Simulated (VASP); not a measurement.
# Si2W (I4/mmm) in VASP: further runs

The runs below take Si2W through single point, with PBEsol.

All numbers are computed with VASP 6.6.1; they aren't measurements. Logs are shortened: lines on timing, memory, paths and dates and some standing lists are left out, and cuts for length are marked.

## Step 1: The cell of the first run

Symmetry: I4/mmm, No. 139, tetragonal system. Conventional cell: a = 3.106 Å, b = 3.106 Å, c = 7.956 Å, α = 90.00°, β = 90.00°, γ = 90.00°. Si (site symmetry 4mm) has 5 W at 2.56 to 2.66 Å and 9 Si at 2.57 to 3.11 Å within 3.4 Å. W (site symmetry 4/mmm) has 10 Si at 2.56 to 2.66 Å and 4 W at 3.11 Å within 3.4 Å.

## Step 2: Single point, PBEsol (biaxial strain in the a-b plane: -3.0 %)

Input file INCAR:

```
SYSTEM = Si2W
PREC     = Accurate       ! precision mode
ENCUT    = 520            ! plane-wave cutoff, eV
EDIFF    = 1E-7           ! SCF threshold, eV
ISMEAR   = 0              ! smearing method
SIGMA    = 0.1            ! smearing width, eV
LREAL    = .False.        ! projectors in reciprocal space
LASPH    = .True.         ! aspherical terms in the spheres
NELM     = 100            ! most SCF steps
ALGO     = Normal         ! electronic algorithm
ISIF     = 2              ! what is computed and relaxed
LWAVE    = .False.        ! write WAVECAR
LCHARG   = .False.        ! write CHGCAR
GGA      = PS             ! functional
NBANDS   = 31             ! bands
```

Input file KPOINTS:

```
regular mesh
0
Gamma
  12 12 6
  0 0 0
```

Input file POSCAR:

```
Si2W
1.0
    3.1064245753      0.0000000000      0.0000000000
    0.0000000000      3.1064245753      0.0000000000
    0.0000000000      0.0000000000      7.9564157140
Si W
4 2
Direct
    0.0000000000      0.0000000000      0.3341041101
    0.5000000000      0.5000000000      0.1658958899
    0.5000000000      0.5000000000      0.8341041101
    0.0000000000      0.0000000000      0.6658958899
    0.0000000000      0.0000000000      0.0000000000
    0.5000000000      0.5000000000      0.5000000000
```

Potentials or basis: VASP PAW PBE potentials, release 64 (Si, W_sv).

Command:

```sh
$ cat potpaw_PBE.64/Si/POTCAR potpaw_PBE.64/W_sv/POTCAR > POTCAR
$ mpirun -np 1 vasp_std > vasp.out
```

OUTCAR:

```text
SYSTEM = Si2W
   PREC = Accurate
   ENCUT = 520
   EDIFF = 1E-7
   ISMEAR = 0
   LREAL = .False.
   LASPH = .True.
   NELM = 100
   ISIF = 2
   GGA = PS

 ion  position               nearest neighbor table
   1  0.000  0.000  0.334-   6 2.56   6 2.56   6 2.56   6 2.56   2 2.57   2 2.57   2 2.57   2 2.57
                             4 2.64   5 2.66
   2  0.500  0.500  0.166-   5 2.56   5 2.56   5 2.56   5 2.56   1 2.57   1 2.57   1 2.57   1 2.57
                             3 2.64   6 2.66
   3  0.500  0.500  0.834-   5 2.56   5 2.56   5 2.56   5 2.56   4 2.57   4 2.57   4 2.57   4 2.57
                             2 2.64   6 2.66
   4  0.000  0.000  0.666-   6 2.56   6 2.56   6 2.56   6 2.56   3 2.57   3 2.57   3 2.57   3 2.57
                             1 2.64   5 2.66
   5  0.000  0.000  0.000-   2 2.56   3 2.56   2 2.56   3 2.56   2 2.56   3 2.56   2 2.56   3 2.56
                             1 2.66   4 2.66
   6  0.500  0.500  0.500-   1 2.56   4 2.56   1 2.56   4 2.56   1 2.56   4 2.56   1 2.56   4 2.56
                             3 2.66   2 2.66

  LATTYP: Found a simple tetragonal cell.
 ALAT       =     3.1064245753
 C/A-ratio  =     2.5612776107

  Lattice vectors:

 A1 = (   3.1064245753,   0.0000000000,   0.0000000000)
 A2 = (   0.0000000000,   3.1064245753,   0.0000000000)
 A3 = (   0.0000000000,   0.0000000000,   7.9564157140)

Analysis of symmetry for initial positions (statically):
=====================================================================
 Subroutine PRICEL returns following result:

  LATTYP: Found a body centered tetragonal cell.
 ALAT       =     3.1064245753
 C/A-ratio  =     2.5612776107

  Lattice vectors:

 A1 = (  -1.5532122877,   1.5532122876,   3.9782078570)
 A2 = (   1.5532122876,  -1.5532122876,   3.9782078570)
 A3 = (   1.5532122877,   1.5532122877,  -3.9782078570)

   2 primitive cells build up your supercell.

 Routine SETGRP: Setting up the symmetry group for a
 simple tetragonal supercell.

 Subroutine GETGRP returns: Found 16 space group operations
 (whereof 16 operations were pure point group operations)
 out of a pool of 16 trial point group operations.

The static configuration has the point symmetry D_4h.

Analysis of symmetry for dynamics (positions and initial velocities):
=====================================================================
 Subroutine PRICEL returns following result:

  LATTYP: Found a body centered tetragonal cell.
 ALAT       =     3.1064245753
 C/A-ratio  =     2.5612776107

[... 120 lines left out ...]
   NSW    =      0    number of steps for IOM
   IBRION =     -1    ionic relax: 0-MD 1-quasi-New 2-CG
   NFREE  =      0    steps in history (QN), initial steepest desc. (CG)
   ISIF   =      2    stress and relaxation
   ISYM   =      2    0-nonsym 1-usesym 2-fastsym
   POTIM  = 0.5000    time-step for ionic-motion
   TEBEG  =    0.0;   TEEND  =   0.0 temperature during run
   PSTRESS=    0.0 pullay stress
   NELECT =      44.0000    total number of electrons
   NUPDOWN=      -1.0000    fix difference up-down
   EMIN   =  10.00;   EMAX   =-10.00  energy-range for DOS
   EFERMI =   0.00;   METHOD = LEGACY
   ISMEAR =     0;   SIGMA  =   0.10  broadening in eV -4-tet -1-fermi 0-gaus
   EFERMI_NEDOS =   21; number of points for ismear=-14 and -15
   IALGO  =     38    algorithm
   IMIX   =      4    mixing-type and parameters
     AMIX     =   0.40;   BMIX     =  1.00
     AMIX_MAG =   1.60;   BMIX_MAG =  1.00
  volume/ion in A,a.u.               =      12.80        86.35
  Fermi-wavevector in a.u.,A,eV,Ry     =   1.359814  2.569675 25.158435  1.849093
  Thomas-Fermi vector in A             =   2.486529
   LORBIT       =      0    0 simple, 1 ext, 2 COOP (PROOUT), +10 PAW based schemes
   GGA     = PS    functional components
   LHFCALC =     F    Hartree Fock is set to
   AEXX    =    0.0000 exact exchange contribution
   IVDW    =     0    specifies the selected vdW correction
   LEPSILON=     F    determine dielectric tensor
   LRPA    =     F    only Hartree local field effects (RPA)
 non-spin polarized calculation
 Gauss-broadening in eV      SIGMA  =   0.10
  energy-cutoff  :      520.00
  volume of cell :       76.78
 maximum number of plane-waves:      2092
 NGX is ok and might be reduce to    24

 number of electron      44.0000000 magnetization

 Free energy of the ion-electron system (eV)
  ---------------------------------------------------
  ext. energy  EPLUGINS =         0.00000000
  ---------------------------------------------------
  free energy    TOTEN  =       -53.01000934 eV

  energy without entropy =      -53.00606925  energy(sigma->0) =      -53.00803929

 E-fermi :  12.7588     XC(G=0): -12.8594

 val. band max:       12.6159306705   @ k =   0.0833   0.0833   0.5000
 cond. band min:      12.7677721357   @ k =   0.1667   0.1667   0.1667
 fundamental gap:      0.1518414652
 Fermi energy:        12.7587948240

 k-point     1 :       0.0000    0.0000    0.0000
  band No.  band energies     occupation
      1     -61.0386      2.00000
      2     -61.0384      2.00000
      3     -25.4191      2.00000
      4     -25.4006      2.00000
      5     -25.2671      2.00000
      6     -25.2671      2.00000
[... 805 lines left out ...]
     30      16.8181      0.00000
     31      18.2135      0.00000

 [... further k-points ...]

------------------------ aborting loop because EDIFF is reached ----------------------------------------

  FORCE on cell =-STRESS in cart. coord.  units (eV):
  Direction    XX          YY          ZZ          XY          YZ          ZX
  --------------------------------------------------------------------------------------
  -------------------------------------------------------------------------------------
  Total        8.4439729      8.4439729     -1.1553842      0.0000000      0.0000000      0.0000000
  in kB      176.2050381    176.2050381    -24.1100397      0.0000000      0.0000000      0.0000000
  external PRESSURE =     109.4333455 kB  Pullay stress =       0.0000000 kB

 VOLUME and BASIS-vectors are now :
 -----------------------------------------------------------------------------
  energy-cutoff  :      520.00
  volume of cell :       76.78
      direct lattice vectors                 reciprocal lattice vectors
     3.106424575  0.000000000  0.000000000     0.321913498  0.000000000  0.000000000
     0.000000000  3.106424575  0.000000000     0.000000000  0.321913498  0.000000000
     0.000000000  0.000000000  7.956415714     0.000000000  0.000000000  0.125684735

 POSITION                                       TOTAL-FORCE (eV/Angst)
 -----------------------------------------------------------------------------------
      0.00000      0.00000      2.65827         0.000000      0.000000     -0.042811
      1.55321      1.55321      1.31994         0.000000     -0.000000      0.042811
      1.55321      1.55321      6.63648         0.000000     -0.000000     -0.042811
      0.00000      0.00000      5.29814         0.000000     -0.000000      0.042811
      0.00000      0.00000      0.00000         0.000000     -0.000000     -0.000000
      1.55321      1.55321      3.97821        -0.000000      0.000000     -0.000000
 -----------------------------------------------------------------------------------
    total drift:                                0.000000      0.000000     -0.000000

  FREE ENERGIE OF THE ION-ELECTRON SYSTEM (eV)
  ---------------------------------------------------
  free  energy   TOTEN  =       -53.0100093374 eV

  energy  without entropy=      -53.0060692474  energy(sigma->0) =      -53.00803929
```

stdout:

```text
POSCAR found type information on POSCAR SiW
 POSCAR found :  2 types and       6 ions
 scaLAPACK will be used
 -----------------------------------------------------------------------------
|                                                                             |
|                                                                             |
|     You enforced a specific xc type in the INCAR file but a different       |
|     I HOPE YOU KNOW WHAT YOU ARE DOING!                                     |
|                                                                             |
 -----------------------------------------------------------------------------

 LDA part: xc-table for (Slater+PW92), standard interpolation
 POSCAR, INCAR and KPOINTS ok, starting setup
 FFT: planning ... GRIDC
 FFT: planning ... GRID_SOFT
 FFT: planning ... GRID
 WAVECAR not read
 entering main loop
```

Wall time 1.7 min (1 thread of AMD EPYC 9R45 (Zen 5), shared host); peak memory 0.29 GiB.

What came out:

```yaml
Free_energy: -53.0100 eV
Pressure: 10.9 GPa
Largest_force: 0.043 eV/Å
Band_gap_on_the_k_mesh: zero (bands 22 and 23 overlap by 1.31 eV)
```

Forces on the atoms (eV/Å):
```
Si   0.000  0.000 -0.043
Si   0.000  0.000  0.043
Si   0.000  0.000 -0.043
Si   0.000  0.000  0.043
W    0.000  0.000  0.000
W    0.000  0.000  0.000
```

Levels at points of the mesh, in eV from the Fermi level:
```
           k point  band 19  band 20  band 21  band 22  band 23  band 24  band 25  band 26
(0.00, 0.00, 0.00)    -0.69    -0.69    -0.60    -0.60     0.88     1.03     2.62     3.27
(0.50, 0.00, 0.00)    -2.73    -2.73    -0.65    -0.65     1.83     1.83     3.36     3.36
(0.50, 0.50, 0.00)    -3.92    -3.92    -1.77    -1.77     2.41     2.41     3.32     3.32
(0.00, 0.00, 0.50)    -2.28    -2.28     0.95     0.95     1.72     1.72     1.72     1.72
(0.50, 0.00, 0.50)    -2.77    -2.77    -0.45    -0.45     3.08     3.08     3.09     3.09
(0.50, 0.50, 0.50)    -2.75    -2.75    -2.75    -2.75    -0.19    -0.19     3.40     3.40
```

Caveat: the cell differs from its parent crystal (biaxial strain in the a-b plane: -3.0 %); the stress differs along the axes, from -2 to 18 GPa; the PAW data sets were made with another functional, which shifts forces and pressure a little; spin-orbit coupling is left out, which moves the levels of the heavy elements.

[end of part 1 of 2]

The gap in the log of VASP goes by the Fermi energy; the results here count the filled bands.